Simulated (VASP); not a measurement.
# NbC (Fm-3m) in VASP: further runs

The runs below take NbC through single point, with PBE.

All numbers are computed with VASP 6.6.1; they aren't measurements. Logs are shortened: lines on timing, memory, paths and dates and some standing lists are left out, and cuts for length are marked.

## (1) The cell of the first run

Symmetry: Fm-3m, No. 225, cubic system. The conventional cell has a = 4.469 Å, b = 4.469 Å, c = 4.469 Å, α = 90.00°, β = 90.00°, γ = 90.00°. Nb (site symmetry m-3m) has 6 C at 2.23 Å within 3.0 Å. C (site symmetry m-3m) has 6 Nb at 2.23 Å within 3.0 Å.

## (2) Single point, PBE

Contents of INCAR:

```
SYSTEM = NbC
ALGO = Normal
EDIFF = 1E-6
ENCUT = 600
GGA = PE
GGA_COMPAT = .False.
ISIF = 2
ISMEAR = 0
LASPH = .True.
LCHARG = .True.
LELF = .True.
LREAL = .False.
LVHAR = .True.
LWAVE = .False.
NBANDS = 16
NELM = 120
PREC = Accurate
SIGMA = 0.016
```

Contents of KPOINTS:

```
k-points
0
Gamma
  10 10 10
  0 0 0
```

Contents of POSCAR:

```
NbC
1.0
    0.0000000000      2.2345500000      2.2345500000
    2.2345500000      0.0000000000      2.2345500000
    2.2345500000      2.2345500000      0.0000000000
Nb C
1 1
Direct
    0.0000000000      0.0000000000      0.0000000000
    0.5000000000      0.5000000000      0.5000000000
```

Potentials or basis: VASP PAW PBE potentials, release 64 (Nb_sv, C).

On the command line:

```
cat potpaw_PBE.64/Nb_sv/POTCAR potpaw_PBE.64/C/POTCAR > POTCAR
mpirun -np 1 vasp_std > vasp.out
```

OUTCAR:

```text
SYSTEM = NbC
   EDIFF = 1E-6
   ENCUT = 600
   GGA = PE
   ISIF = 2
   ISMEAR = 0
   LASPH = .True.
   LREAL = .False.
   NELM = 120
   PREC = Accurate

 ion  position               nearest neighbor table
   1  0.000  0.000  0.000-   2 2.23   2 2.23   2 2.23   2 2.23   2 2.23   2 2.23
   2  0.500  0.500  0.500-   1 2.23   1 2.23   1 2.23   1 2.23   1 2.23   1 2.23

  LATTYP: Found a face centered cubic cell.
 ALAT       =     4.4691000000

  Lattice vectors:

 A1 = (   0.0000000000,   2.2345500000,   2.2345500000)
 A2 = (   2.2345500000,   0.0000000000,   2.2345500000)
 A3 = (   2.2345500000,   2.2345500000,   0.0000000000)

Analysis of symmetry for initial positions (statically):
=====================================================================
 Subroutine PRICEL returns:
 Original cell was already a primitive cell.

 Routine SETGRP: Setting up the symmetry group for a
 face centered cubic supercell.

 Subroutine GETGRP returns: Found 48 space group operations
 (whereof 48 operations were pure point group operations)
 out of a pool of 48 trial point group operations.

The static configuration has the point symmetry O_h .

Analysis of symmetry for dynamics (positions and initial velocities):
=====================================================================
 Subroutine PRICEL returns:
 Original cell was already a primitive cell.

 Routine SETGRP: Setting up the symmetry group for a
 face centered cubic supercell.

 Subroutine GETGRP returns: Found 48 space group operations
 (whereof 48 operations were pure point group operations)
 out of a pool of 48 trial point group operations.

The dynamic configuration has the point symmetry O_h .

 Subroutine INISYM returns: Found 48 space group operations
 (whereof 48 operations are pure point group operations),
 and found     1 'primitive' translations

----------------------------------------------------------------------------------------

                                     Primitive cell

  volume of cell :      22.3152

  direct lattice vectors                    reciprocal lattice vectors
     0.000000000  2.234550000  2.234550000    -0.223758699  0.223758699  0.223758699
     2.234550000  0.000000000  2.234550000     0.223758699 -0.223758699  0.223758699
     2.234550000  2.234550000  0.000000000     0.223758699  0.223758699 -0.223758699

  length of vectors
     3.160130916  3.160130916  3.160130916     0.387561435  0.387561435  0.387561435

  position of ions in fractional coordinates (direct lattice)
     0.000000000  0.000000000  0.000000000
     0.500000000  0.500000000  0.500000000

  ion indices of the primitive-cell ions
   primitive index   ion index
                 1           1
                 2           2

----------------------------------------------------------------------------------------

 KPOINTS: k-points

Automatic generation of k-mesh.
 Grid dimensions read from file:
 generate k-points for:   10   10   10

 Generating k-lattice:

  Cartesian coordinates                     Fractional coordinates (reciprocal lattice)
    -0.022375870  0.022375870  0.022375870     0.100000000  0.000000000  0.000000000
     0.022375870 -0.022375870  0.022375870     0.000000000  0.100000000  0.000000000
     0.022375870  0.022375870 -0.022375870     0.000000000  0.000000000  0.100000000

  Length of vectors
     0.038756143  0.038756143  0.038756143

  Shift w.r.t. Gamma in fractional coordinates (k-lattice)
     0.000000000  0.000000000  0.000000000

 Subroutine IBZKPT returns following result:
 ===========================================

 Found     47 irreducible k-points:

 Following reciprocal coordinates:
            Coordinates               Weight
  0.000000  0.000000  0.000000      1.000000
  0.100000  0.000000  0.000000      8.000000
  0.200000  0.000000  0.000000      8.000000
  0.300000  0.000000  0.000000      8.000000
  0.400000  0.000000  0.000000      8.000000
  0.500000  0.000000  0.000000      4.000000
[... 16 lines left out ...]
  0.300000  0.300000  0.000000      6.000000
  0.400000  0.300000  0.000000     24.000000
 [... further k-points ...]
   k-points           NKPTS =     47   k-points in BZ     NKDIM =     47   number of bands    NBANDS=     16
   number of dos      NEDOS =    301   number of ions     NIONS =      2
   total plane-waves  NPLWV =  21952
   dimension x,y,z NGX =    28 NGY =   28 NGZ =   28
   dimension x,y,z NGXF=    56 NGYF=   56 NGZF=   56
   ions per type =               1   1
   NGX,Y,Z   is equivalent  to a cutoff of  14.73, 14.73, 14.73 a.u.
   NGXF,Y,Z  is equivalent  to a cutoff of  29.46, 29.46, 29.46 a.u.
 SYSTEM =  NbC
   PREC   = accura    normal or accurate (medium, high low for compatibility)
   ISTART =      0    job   : 0-new  1-cont  2-samecut
   ICHARG =      2    charge: 1-file 2-atom 10-const
   ISPIN  =      1    spin polarized calculation?
   LNONCOLLINEAR =      F non collinear calculations
   LSORBIT =      F    spin-orbit coupling
   LASPH  =      T    aspherical Exc in radial PAW
   ENCUT  =  600.0 eV  44.10 Ry    6.64 a.u.   6.31  6.31  6.31*2*pi/ulx,y,z
   NELM   =    120;   NELMIN=  2; NELMDL= -5     # of ELM steps
   EDIFF  = 0.1E-05   stopping-criterion for ELM
   LREAL  =      F    real-space projection
   EDIFFG = 0.1E-04   stopping-criterion for IOM
   NSW    =      0    number of steps for IOM
   IBRION =     -1    ionic relax: 0-MD 1-quasi-New 2-CG
   NFREE  =      0    steps in history (QN), initial steepest desc. (CG)
   ISIF   =      2    stress and relaxation
   ISYM   =      2    0-nonsym 1-usesym 2-fastsym
   POTIM  = 0.5000    time-step for ionic-motion
   TEBEG  =    0.0;   TEEND  =   0.0 temperature during run
   PSTRESS=    0.0 pullay stress
   NELECT =      17.0000    total number of electrons
   NUPDOWN=      -1.0000    fix difference up-down
   EMIN   =  10.00;   EMAX   =-10.00  energy-range for DOS
   EFERMI =   0.00;   METHOD = LEGACY
   ISMEAR =     0;   SIGMA  =   0.02  broadening in eV -4-tet -1-fermi 0-gaus
   EFERMI_NEDOS =   21; number of points for ismear=-14 and -15
   IALGO  =     38    algorithm
   IMIX   =      4    mixing-type and parameters
     AMIX     =   0.40;   BMIX     =  1.00
     AMIX_MAG =   1.60;   BMIX_MAG =  1.00
  volume/ion in A,a.u.               =      11.16        75.30
  Fermi-wavevector in a.u.,A,eV,Ry     =   1.495172  2.825465 30.416346  2.235538
  Thomas-Fermi vector in A             =   2.607351
   LORBIT       =      0    0 simple, 1 ext, 2 COOP (PROOUT), +10 PAW based schemes
   GGA     = PE    functional components
   LHFCALC =     F    Hartree Fock is set to
   AEXX    =    0.0000 exact exchange contribution
   IVDW    =     0    specifies the selected vdW correction
   LEPSILON=     F    determine dielectric tensor
   LRPA    =     F    only Hartree local field effects (RPA)
 non-spin polarized calculation
 Gauss-broadening in eV      SIGMA  =   0.02
  energy-cutoff  :      600.00
  volume of cell :       22.32
 maximum number of plane-waves:       757
 NGX is ok and might be reduce to    28
   NGX = 13   NGY = 13   NGZ = 13

 number of electron      17.0000001 magnetization

 Free energy of the ion-electron system (eV)
  ---------------------------------------------------
  ext. energy  EPLUGINS =         0.00000000
  ---------------------------------------------------
  free energy    TOTEN  =       -20.55483019 eV

  energy without entropy =      -20.55460661  energy(sigma->0) =      -20.55471840

 E-fermi :  12.4206     XC(G=0): -13.0888

 val. band max:       12.4075889748   @ k =  -0.4000   0.4000   0.1000
 cond. band min:      12.6835553089   @ k =  -0.2000   0.2000   0.0000
 fundamental gap:      0.2759663341
 Fermi energy:        12.4206036955

 k-point     1 :       0.0000    0.0000    0.0000
  band No.  band energies     occupation
      1     -43.1833      2.00000
      2     -18.8888      2.00000
      3     -18.8888      2.00000
      4     -18.8888      2.00000
      5      -0.8689      2.00000
      6      11.2725      2.00000
[... 8 lines left out ...]
     15      22.5783      0.00000
     16      34.7927      0.00000

 k-point     2 :       0.1000    0.0000    0.0000
  band No.  band energies     occupation
      1     -43.1732      2.00000
      2     -18.9742      2.00000
      3     -18.8968      2.00000
      4     -18.8968      2.00000
      5      -0.6172      2.00000
      6      10.2989      2.00000
[... 8 lines left out ...]
     15      23.1749      0.00000
     16      33.0679      0.00000

 k-point     3 :       0.2000    0.0000    0.0000
  band No.  band energies     occupation
      1     -43.1466      2.00000
      2     -19.1922      2.00000
      3     -18.9175      2.00000
      4     -18.9175      2.00000
      5       0.0810      2.00000
      6       8.7196      2.00000
[... 8 lines left out ...]
     15      24.5186      0.00000
     16      31.0093      0.00000

 k-point     4 :       0.3000    0.0000    0.0000
  band No.  band energies     occupation
      1     -43.1136      2.00000
      2     -19.4518      2.00000
      3     -18.9430      2.00000
      4     -18.9430      2.00000
      5       1.0789      2.00000
      6       7.1339      2.00000
[... 8 lines left out ...]
     15      25.7814      0.00000
     16      28.3590      0.00000
[... 324 lines left out ...]
 k-point    22 :      -0.2000    0.2000    0.0000
  band No.  band energies     occupation
      1     -43.1022      2.00000
      2     -19.4041      2.00000
      3     -19.1096      2.00000
      4     -18.9334      2.00000
      5       1.2147      2.00000
      6       6.9328      2.00000
[... 8 lines left out ...]
     15      25.4066      0.00000
     16      27.1664      0.00000

 k-point    23 :       0.3000    0.3000    0.0000
  band No.  band energies     occupation
      1     -43.0905      2.00000
      2     -19.3920      2.00000
      3     -19.0774      2.00000
      4     -19.0774      2.00000
      5       0.7204      2.00000
      6       7.1670      2.00000
[... 8 lines left out ...]
     15      26.9066      0.00000
     16      27.7984      0.00000

 k-point    24 :       0.4000    0.3000    0.0000
  band No.  band energies     occupation
      1     -43.0692      2.00000
      2     -19.4971      2.00000
      3     -19.1331      2.00000
      4     -19.1073      2.00000
      5       0.8614      2.00000
      6       7.3785      2.00000
[... 8 lines left out ...]
     15      25.2620      0.00000
     16      27.9814      0.00000

 [... further k-points ...]

------------------------ aborting loop because EDIFF is reached ----------------------------------------

  FORCE on cell =-STRESS in cart. coord.  units (eV):
  Direction    XX          YY          ZZ          XY          YZ          ZX
  --------------------------------------------------------------------------------------
  -------------------------------------------------------------------------------------
  Total        0.3497718      0.3497718      0.3497718      0.0000000     -0.0000000     -0.0000000
  in kB       25.1128028     25.1128028     25.1128028      0.0000000     -0.0000000     -0.0000000
  external PRESSURE =      25.1128028 kB  Pullay stress =       0.0000000 kB

 VOLUME and BASIS-vectors are now :
 -----------------------------------------------------------------------------
  energy-cutoff  :      600.00
  volume of cell :       22.32
      direct lattice vectors                 reciprocal lattice vectors
     0.000000000  2.234550000  2.234550000    -0.223758699  0.223758699  0.223758699
     2.234550000  0.000000000  2.234550000     0.223758699 -0.223758699  0.223758699
     2.234550000  2.234550000  0.000000000     0.223758699  0.223758699 -0.223758699

 POSITION                                       TOTAL-FORCE (eV/Angst)
 -----------------------------------------------------------------------------------
      0.00000      0.00000      0.00000        -0.000000      0.000000      0.000000
      2.23455      2.23455      2.23455         0.000000     -0.000000     -0.000000
 -----------------------------------------------------------------------------------
    total drift:                               -0.000000      0.000000      0.000000

  FREE ENERGIE OF THE ION-ELECTRON SYSTEM (eV)
  ---------------------------------------------------
  free  energy   TOTEN  =       -20.5548301922 eV

  energy  without entropy=      -20.5546066111  energy(sigma->0) =      -20.55471840
```

It took 23 s on 1 thread of Intel Xeon Platinum 8259CL at 2.50GHz (Skylake/Cascade Lake), shared host; peak memory 0.16 GiB.

What came out:

```yaml
Free_energy: -20.5548 eV
Pressure: 2.5 GPa
Band_gap_on_the_k_mesh: zero (an odd number of electrons rules out a gap without spin polarisation)
```

Caveat: an odd number of electrons without spin polarisation forces a metal; a magnetic or distorted state may lie lower.

## (3) Single point, PBE

Contents of INCAR:

```
SYSTEM = NbC
PREC = Accurate
ENCUT = 600
EDIFF = 1E-6
ISMEAR = 0
SIGMA = 0.017
LREAL = .False.
LASPH = .True.
NELM = 120
ALGO = Normal
ISIF = 2
LWAVE = .False.
LCHARG = .False.
GGA = PE
NBANDS = 16
GGA_COMPAT = .False.
```

Contents of KPOINTS:

```
regular mesh
0
Gamma
  10 10 10
  0 0 0
```

POSCAR is that of step 2.

Potentials or basis: VASP PAW PBE potentials, release 64 (Nb_sv, C).

On the command line:

```
cat potpaw_PBE.64/Nb_sv/POTCAR potpaw_PBE.64/C/POTCAR > POTCAR
mpirun -np 1 vasp_std > vasp.out
```

It took 20 s on 1 thread of Intel Xeon Platinum 8259CL at 2.50GHz (Skylake/Cascade Lake), shared host; peak memory 0.17 GiB.

Results (log left out):

```yaml
Free_energy: -20.5548 eV
Pressure: 2.5 GPa
Band_gap_on_the_k_mesh: zero (an odd number of electrons rules out a gap without spin polarisation)
```

Levels at points of the mesh, in eV from the Fermi level:
| k point | band 7 | band 8 | band 9 | band 10 | band 11 | band 12 |
| --- | --- | --- | --- | --- | --- | --- |
| (0.00, 0.00, 0.00) | -1.15 | -1.15 | -0.06 | -0.06 | -0.06 | 0.51 |
| (0.50, 0.00, 0.00) | -4.96 | -4.96 | 2.30 | 2.30 | 3.73 | 5.95 |
| (0.50, 0.50, 0.00) | -3.69 | -1.15 | -1.15 | 2.15 | 3.39 | 3.39 |

Caveat: an odd number of electrons without spin polarisation forces a metal; a magnetic or distorted state may lie lower.

The gap in the log of VASP goes by the Fermi energy; the results here count the filled bands.